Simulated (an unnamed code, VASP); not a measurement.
**TaN in VASP and in the unnamed code**

Contents of POSCAR:

```
TaN
1.0
    0.0000000000      2.1790013100      2.1790013100
    2.1790013100      0.0000000000      2.1790013100
    2.1790013100      2.1790013100      0.0000000000
Ta N
1 1
Direct
    0.5000000000      0.5000000000      0.5000000000
    0.0000000000      0.0000000000      0.0000000000
```

File INCAR.step1:

```
SYSTEM = TaN
ALGO = Normal
EDIFF = 1E-5
ENCUT = 1460
GGA = PE
GGA_COMPAT = .False.
ISMEAR = 0
ISPIN = 2
LASPH = .True.
LCHARG = .False.
LDAU = .True.
LDAUJ = 0 0
LDAUL = 2 -1
LDAUTYPE = 2
LDAUU = 1 0
LMAXMIX = 4
LREAL = .False.
LWAVE = .True.
MAGMOM = 2 0
NBANDS = 20
NELM = 200
PREC = Accurate
SIGMA = 0.05
```

File INCAR.step2:

```
SYSTEM = TaN
ALGO = Normal
EDIFF = 1E-6
ENCUT = 1460
GGA_COMPAT = .False.
ISIF = 2
ISMEAR = 0
ISPIN = 2
ISTART = 1
LASPH = .True.
LCHARG = .False.
LDAU = .True.
LDAUJ = 0 0
LDAUL = 2 -1
LDAUPRINT = 1
LDAUTYPE = 2
LDAUU = 1 0
LMAXMIX = 4
LMIXTAU = .True.
LORBIT = 11
LREAL = .False.
LWAVE = .False.
MAGMOM = 2 0
METAGGA = R2SCAN
NBANDS = 20
NELM = 200
PREC = Accurate
SIGMA = 0.05
```

Contents of KPOINTS:

```
k-points
0
Gamma
  7 7 7
  0 0 0
```

Input for the unnamed code:

```yaml
crystal:
  lattice:
    - [0.0, 2.17900131, 2.17900131]
    - [2.17900131, 0.0, 2.17900131]
    - [2.17900131, 2.17900131, 0.0]
  atoms:
    - { symbol: Ta, position: [0.5, 0.5, 0.5], spin: 2.0 }
    - { symbol: "N", position: [0.0, 0.0, 0.0] }
basis:
  ecutwfc: 500
  ecutrho_ratio: 4
kpoints:
  mp_grid: { grid: [7, 7, 7] }
hamiltonian:
  xc: r2scan
  hubbard: { sites: [{ site: 0, l: d, u_eff: 1.0 }] }
scf:
  occupations: { method: gaussian, width: 0.05 }
  lower_state_search: "off"
  max_iter: 150
output:
  forces: true
  stress: true
  eigenvalues: true
  populations: true
  hubbard: { sites: [{ site: 0, l: d }] }
magnetization:
  spin_polarized: true
```

Alike in both runs: task single point; functional r2SCAN; k mesh 7 × 7 × 7; occupations gaussian, width 0.05 eV; collinear spin; Hubbard terms Ta d U = 1.0 eV.

|  | VASP | unnamed code |
| --- | --- | --- |
| version | VASP 6.6.1 | unnamed code |
| potentials or method | VASP PAW PBE potentials, release 64 (Ta_sv_GW, N_h) | scalar-relativistic, plane waves, PAW |
| plane-wave cutoff (eV) | 1460 | 500 |
| valence electrons in the cell | 18 | 18 |

```csv
,VASP,unnamed code,unnamed code less VASP
gap on the k mesh at the Fermi level (eV),none,none,-
pressure (GPa),12.5,10.4,-2.08
net moment per atom (μB),0.00,0.00,0.000
```

VASP's potentials were made for PBE, not for r2SCAN. The programs project onto different local orbitals, so the same U acts differently, and such runs can settle in different states. A gap of «none» marks a metal or a gap that the smearing closes. The unnamed code's warnings: filled band counts differ across k points, seeded moment not kept, stability check not made.

Neither program's run includes spin-orbit coupling.

Run times:

|  | VASP | unnamed code |
| --- | --- | --- |
| wall time | not given | 7.7 s |
| run on | 1 core | 2 threads |
| processor | Intel Xeon Platinum 8488C (Sapphire Rapids) | Intel Xeon Platinum 8259CL (Skylake/Cascade Lake) |
| launch command | `mpirun -np 1 vasp_std > vasp.out` | `dft run input.yaml --threads 2 --pin off --max-ram 3072MiB --backend cpu --events-out ev --progress --plain --runs-dir out` |

Each time is that of a single run on a shared host, so it is rough. A time includes anything else that the run computed. The unnamed code was a development build. These times show the scale of the cost.
